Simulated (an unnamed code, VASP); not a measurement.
K: VASP beside the unnamed code

```
K
1.0
    -2.35420    2.35410    3.32013
     2.35420   -2.35410    3.32013
     2.35420    2.35410   -3.32013
K
1
Direct
  0.50000 0.50000 0.00000
```

Alike in both runs: task relaxation of cell and atoms; functional PBE; k mesh 12 × 12 × 12; occupations gaussian, width 0.1 eV; no spin polarisation.

|  | VASP | unnamed code |
| --- | --- | --- |
| version | VASP 6.6.1 | unnamed code |
| potentials or method | VASP PAW PBE potentials, release 64 (K_sv) | scalar-relativistic, plane waves, PAW |
| plane-wave cutoff (eV) | 600 | 420 |
| valence electrons in the cell | 9 | 9 |

|  | VASP | unnamed code | unnamed code less VASP |
| --- | --- | --- | --- |
| gap on the k mesh at the Fermi level, each at its own relaxed structure (eV) | none | none | - |
| relaxed volume (Å³/atom) | 73.60 | 73.60 | 0.000 |
| relaxed length of the cell vector where the two differ most in proportion (Å) | 4.702 | 4.702 | 0.0000 |

A gap of «none» marks a metal or a gap that the smearing closes. The unnamed code's warnings: near symmetry operations not taken.

Noted on VASP's run: the relaxation stopped at its first step, so nothing moved.

Run times:

- unnamed code: 26 s of wall time on 1 thread (processor not recorded), started by `dft run input.yaml --threads 1 --pin off --max-ram 1331MiB --backend cpu --events-out ev --progress --plain --runs-dir out`.

Each time is that of a single run on a host shared with other jobs, which can slow it. The unnamed code's time covers its whole relaxation, of 2 steps. The unnamed code was a development build.
